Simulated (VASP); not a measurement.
# WS2: single point with LDA

The system is WS2, a sheet with vacuum.

```xyz
3
Lattice="3.1258 0.0000 0.0000 -1.5629 2.7070 0.0000 0.0000 0.0000 30.0800" Properties=species:S:1:pos:R:3 pbc="T T T"
S     1.5629    0.9023    7.0096
S     1.5629    0.9023   10.1304
W     0.0000    1.8047    8.5700
```

```yaml
Program: VASP 6.6.1
Task: single point
Functional: LDA
Potentials_or_basis: VASP PAW LDA potentials, release 64 (S, W_sv)
Cutoff: 400 eV
k_mesh: 12 × 12 × 1
Occupations: gaussian, width 0.03 eV
Spin: no spin polarisation
Dipole_correction: yes
Further_INCAR_settings: ALGO = Normal; EDIFF = 1e-06; NBANDS = 20; NELMDL = -8
```

The largest force is 0.049 eV/Å and the band gap on the k mesh is 2.00 eV.

Forces in eV/Å, atoms in the order of the input:
```
S    0.000  0.000 -0.049
S    0.000  0.000  0.049
W    0.000  0.000  0.000
```

Levels at points of the mesh, in eV from the valence-band top:
```
           k point  band 11  band 12  band 13  band 14  band 15  band 16
(0.00, 0.00, 0.00)    -1.56    -1.56    -0.16     3.06     3.06     3.25
(0.50, 0.00, 0.00)    -2.17    -1.12    -0.92     3.07     3.48     4.11
```

Run time: 99 s on 1 thread of Intel Xeon 8481C (shared host), peak memory 0.24 GiB.

Caveat: spin-orbit coupling is left out, which moves the levels of the heavy elements.
